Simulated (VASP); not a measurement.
AlCo: elastic constants with PBEsol

Crystal: AlCo.

```
CELL_PARAMETERS angstrom
2.77964 0.00000 0.00000
0.00000 2.77964 0.00000
0.00000 0.00000 2.77964
ATOMIC_POSITIONS crystal
Al 0.00000 0.00000 0.00000
Co 0.50000 0.50000 0.50000
```

- Program: VASP 6.6.1
- Task: elastic constants
- Functional: PBEsol
- Potentials or basis: VASP PAW PBE potentials, release 64 (Al, Co)
- Cutoff: 600 eV
- k mesh: 16 × 16 × 16
- Occupations: fermi-dirac, width 0.1 eV
- Spin: no spin polarisation
- Dipole correction: no
- Ions in elastic constants: relaxed
- Further INCAR settings: ALGO = Normal; EDIFF = 1e-08; NBANDS = 13; IBRION = 6; POTIM = 0.015; NSW = 1; ISIF = 3

* Elastic constants C11, C12, C44: 366, 170, 175 GPa
* Voigt bulk modulus: 235 GPa
* Highest phonon frequency at Γ: 369 cm⁻¹

Phonon frequencies in cm⁻¹ (negative: imaginary):
```
              q point        frequencies
(0.000, 0.000, 0.000)  0 0 0 369 369 369
```

Elastic tensor in Voigt notation (GPa, in the Cartesian axes of the cell as first typed):
```
366 170 170   0   0   0
170 366 170   0   0   0
170 170 366   0   0   0
  0   0   0 175   0   0
  0   0   0   0 175   0
  0   0   0   0   0 175
```

Clamped-ion elastic tensor (GPa):
```
366 170 170   0   0   0
170 366 170   0   0   0
170 170 366   0   0   0
  0   0   0 175   0   0
  0   0   0   0 175   0
  0   0   0   0   0 175
```

Wall time 21 min on 1 thread of Intel(R) Xeon(R) Platinum 8488C (Sapphire Rapids), with other jobs on the host, peak memory 0.75 GiB.

On the elastic constants: the cell is under a pressure of 10.0 GPa, the mean of the first three numbers on the first "in kB" line of OUTCAR. VASP's IBRION = 6 tables leave the pressure out of the nine constants of the upper-left block (C11, C12, …, C33). This is a convention, and it matters only for a stressed cell: the moduli and the test of stability need the slopes of stress against strain, which include it. So 10.0 GPa was added to those nine, and the others, such as C44, are unchanged. That makes C11 366 GPa in place of 356, and the Voigt bulk modulus 235 GPa in place of 225.

Caveat: the cell is under stress, which shifts elastic constants; the PAW data sets were made with another functional, which shifts forces and pressure a little; the run has no spin polarisation. Spin polarisation is off, so any magnetic state and its effect on volume and gap are missing.
